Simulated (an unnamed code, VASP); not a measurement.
# Two plane-wave programs on Zr2TiO6

```xyz
9
Lattice="7.4711 -1.5952 -0.0091 7.4711 1.5952 -0.0091 -0.1757 0.0000 4.8932" Properties=species:S:1:pos:R:3 pbc="T T T"
Zr    5.0051    0.0000    4.8077
Zr    9.7614    0.0000    0.0674
Ti   -0.0878    0.0000    2.4466
O     6.4743    0.0000    3.3154
O    11.4803    0.0000    3.9265
O     1.2479    0.0000    3.8651
O    13.5186    0.0000    1.0100
O     3.2862    0.0000    0.9487
O     8.2922    0.0000    1.5597
```

Alike in both runs: functional PBE; k mesh 6 × 6 × 4; occupations gaussian, width 0.1 eV; collinear spin.

The unnamed code relaxed the structure, and its values are those at the end. VASP's run is a single point on that final structure, the one shown.

|  | VASP | unnamed code |
| --- | --- | --- |
| version | VASP 6.6.1 | unnamed code |
| potentials or method | VASP PAW PBE potentials, release 64 (Zr_sv, Ti_sv, O) | scalar-relativistic, plane waves, PAW |
| plane-wave cutoff (eV) | 520 | 420 |
| valence electrons in the cell | 72 | 72 |

The unnamed code gave:

```
gap on the k mesh at the Fermi level (eV) : 2.39
least direct gap on the mesh (eV)         : 2.49
pressure (GPa)                            : 0.0
rms of the force components (eV/Å)        : 0.003
net moment per atom (μB)                  : 0.00
```

**Question.** Estimate VASP's values.

**Answer.** gap on the k mesh at the Fermi level (eV): 2.36; least direct gap on the mesh (eV): 2.47; pressure (GPa): 0.4; rms of the force components (eV/Å): 0.014; net moment per atom (μB): 0.00.

The unnamed code's warnings: seeded moment not kept.

Run times:

- unnamed code: 88 s of wall time on 4 threads of an Arm Neoverse V2, started by `dft run input.yaml --threads 4 --pin off --max-ram 8192MiB --backend cpu --events-out ev --progress --plain --runs-dir out`.

Each run was timed once on a host shared with other jobs, which can slow it. The unnamed code's time covers its whole relaxation, of 12 steps. The unnamed code was a development build.
